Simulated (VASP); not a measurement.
Set up this calculation in VASP 6.6.1, as the native input.

```yaml
Task: relaxation of cell and atoms
Functional: PBE
Potentials_or_basis: VASP PAW PBE potentials, release 64 (Dy_3, Ga_d, S), 4f in core
Cutoff: 500 eV
k_mesh: 3 × 3 × 3
Occupations: gaussian, width 0.2 eV
Spin: no spin polarisation
Dipole_correction: no
Further_INCAR_settings: ALGO = Normal; EDIFF = 1e-07; IBRION = 2; EDIFFG = -0.08; NSW = 36; ISIF = 3
```

The structure of Dy3GaS2 lies in POSCAR:

```
Dy3GaS2
1.0
    3.5400158200     -3.5837119400      0.0000000000
    3.5400158200      3.5837119400      0.0000000000
    0.0000000000      0.0000000000      6.2687124800
Dy Ga S
3 1 2
Direct
    0.0000000000      0.5000000000      0.0000000000
    0.5000000000      0.0000000000      0.0000000000
    0.5000000000      0.5000000000      0.0000000000
    0.0000000000      0.0000000000      0.0000000000
    0.5000000000      0.5000000000      0.6721851600
    0.5000000000      0.5000000000      0.3278148400
```

The cell was generated, and may not be a known phase.

These files were run (other wordings do the same):

INCAR

```
SYSTEM = Dy3GaS2
ALGO = Normal
EDIFF = 1E-7
EDIFFG = -0.08
ENCUT = 500
GGA = PE
GGA_COMPAT = .False.
IBRION = 2
ISIF = 3
ISMEAR = 0
LASPH = .True.
LCHARG = .False.
LMAXMIX = 6
LREAL = .False.
LWAVE = .False.
NELM = 200
NELMIN = 4
NSW = 36
PREC = Accurate
SIGMA = 0.2
```

KPOINTS

```
k-points
0
Gamma
  3 3 3
  0 0 0
```

Potentials or basis: VASP PAW PBE potentials, release 64 (Dy_3, Ga_d, S), 4f in core.

The run is started by

```console
$ cat potpaw_PBE.64/Dy_3/POTCAR potpaw_PBE.64/Ga_d/POTCAR potpaw_PBE.64/S/POTCAR > POTCAR
$ mpirun -np 1 vasp_std > vasp.out
```

It gave:

```
Relaxed volume                        : 43.34 Å³/atom
Relaxed cell                          : a = 6.084 Å, b = 6.084 Å, c = 7.028 Å, α = 90.00°, β = 90.00°, γ = 91.01°
Space group after relaxing (to 0.1 Å) : Cmmm (No. 65)
Energy gained by relaxing             : 1155.3 meV/atom
Ionic steps                           : 11
Pressure after relaxing               : 0.0 GPa
Largest force after relaxing          : 0.029 eV/Å
Band gap on the k mesh                : zero (bands 26 and 27 overlap by 0.25 eV)
```

Caveat: the k points lie up to 0.34 Å⁻¹ apart in the final cell; the volume moved by over 15 % at a fixed basis, so the end points are rough; spin-orbit coupling is left out, which moves the levels of the heavy elements; the 4f electrons are frozen in the core, so they carry no moment and show no levels; the run has no spin polarisation.

Run time: 7.8 min on 1 thread of Intel(R) Xeon(R) Platinum 8488C (Sapphire Rapids), on a shared host, peak memory 0.29 GiB.
